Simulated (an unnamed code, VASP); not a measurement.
**YbN in VASP and in the unnamed code**

Contents of INCAR:

```
PREC = Accurate
ENCUT = 520
EDIFF = 1E-6
ISMEAR = 0
SIGMA = 0.05
LREAL = False
LASPH = True
NELM = 150
ALGO = Normal
ISIF = 2
LWAVE = False
LCHARG = False
ISPIN = 2
MAGMOM = 1.08 0.01
LORBIT = 11
LMAXMIX = 6
LDAU = True
LDAUTYPE = 2
LDAUL = 3 -1
LDAUU = 6 0
LDAUJ = 0 0
LDAUPRINT = 1
GGA = PE
NBANDS = 26
```

KPOINTS

```
Automatic mesh
0
Gamma
  8 8 8
```

POSCAR

```
YbN
1.0
    0.0000000000      2.6645028215      2.6645028215
    2.6645028215      0.0000000000      2.6645028215
    2.6645028215      2.6645028215      0.0000000000
Yb N
1 1
Direct
    0.0000000000      0.0000000000      0.0000000000
    0.2500000000      0.2500000000      0.2500000000
```

Input for the unnamed code:

```yaml
crystal:
  lattice:
    - [0.0, 2.6645028215, 2.6645028215]
    - [2.6645028215, 0.0, 2.6645028215]
    - [2.6645028215, 2.6645028215, 0.0]
  atoms:
    - { symbol: Yb, position: [0.0, 0.0, 0.0], spin: 1.08 }
    - { symbol: "N", position: [0.25, 0.25, 0.25] }
basis:
  ecutwfc: 420
  ecutrho_ratio: 4
kpoints:
  mp_grid: { grid: [8, 8, 8] }
hamiltonian:
  xc: pbe
  hubbard:
    sites:
      - { species: Yb, l: f, u_eff: 6.0, starting_ns: start.occupation_matrices }
    ns_hold: { iters: 6 }
scf:
  occupations: { method: gaussian, width: 0.05 }
  lower_state_search: "off"
output:
  forces: true
  stress: true
  eigenvalues: true
  populations: true
  hubbard: { sites: [{ species: Yb, l: f }] }
magnetization:
  spin_polarized: true
```

Alike in both runs: task single point; functional PBE; k mesh 8 × 8 × 8; occupations gaussian, width 0.05 eV; collinear spin; Hubbard terms Yb f U = 6.0 eV.

|  | VASP | unnamed code |
| --- | --- | --- |
| version | VASP 6.6.1 | unnamed code |
| potentials or method | VASP PAW PBE potentials, release 64 (Yb, N) | scalar-relativistic, plane waves, PAW |
| plane-wave cutoff (eV) | 520 | 420 |
| valence electrons in the cell | 29 | 29 |

```tsv
	VASP	unnamed code	unnamed code less VASP
pressure (GPa)	-5.1	-9.6	-4.46
traceless stress, the component that is largest in VASP (GPa)	0.00	-0.11	-0.109
net moment per atom (μB)	0.50	0.50	0.000
size of the moment on the site where the two differ most (μB)	0.51	0.98	+0.472
```

Site moments also hang on the region over which each program counts them. The programs project onto different local orbitals, so the same U acts differently, and such runs can settle in different states. The unnamed code's warnings: symmetry narrowed by occupation matrices.

Neither program's run includes spin-orbit coupling.

Time and hardware:

- unnamed code: 9.5 s of wall time on 2 threads of an Arm Neoverse V2, started by `dft run input.yaml --threads 2 --pin off --max-ram 2662MiB --backend cpu --events-out ev --progress --plain --runs-dir out`.

Each run was timed once on a shared host, so it is rough. A run may also have computed things that aren't shown. The unnamed code was a development build.
